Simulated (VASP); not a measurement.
Input of a VASP 6.6.1 run:

File INCAR:

```
ALGO = Normal
EDIFF = 1E-7
ENCUT = 520
GGA = PS
ISIF = 2
ISMEAR = -1
LASPH = T
LCHARG = F
LREAL = F
LWAVE = F
NBANDS = 36
NELM = 60
PREC = Accurate
SIGMA = 0.1
```

KPOINTS

```
k-points
0
Gamma
  12 12 4
```

The input POSCAR:

```
Pb
1.0
    3.4913698385      0.0000000000      0.0000000000
   -1.7456849193      3.0236149742      0.0000000000
    0.0000000000      0.0000000000     11.3330246652
Pb
4
Direct
    1.0000000000      1.0000000000      0.0000000000
    1.0000000000      1.0000000000      0.5000000000
    0.3333333333      0.6666666667      0.2500000000
    0.6666666667      0.3333333333      0.7500000000
```

Potentials or basis: VASP PAW PBE potentials, release 64 (Pb_d).

Launch:

```console
$ cat potpaw_PBE.64/Pb_d/POTCAR > POTCAR
$ mpirun -np 1 vasp_std > vasp.out
```

Question: What does it give for the pressure?

Answer: 0.1 GPa.

Question: What does it give for the band gap on the k mesh?

Answer: Zero (bands 28 and 29 overlap by 7.78 eV).

Stress tensor (GPa, compression positive):
```
-0.05  0.00  0.00
 0.00 -0.05  0.00
 0.00  0.00  0.36
```

Caveat: the PAW data sets were made with another functional, which shifts forces and pressure a little; spin-orbit coupling is left out, which moves the levels of the heavy elements.

Timing: the PBEsol single point behind this (4 atoms in its input) took 2 min of wall time on one MPI rank of Intel Xeon Platinum 8488C (Sapphire Rapids). The host was shared, so the time is rough.
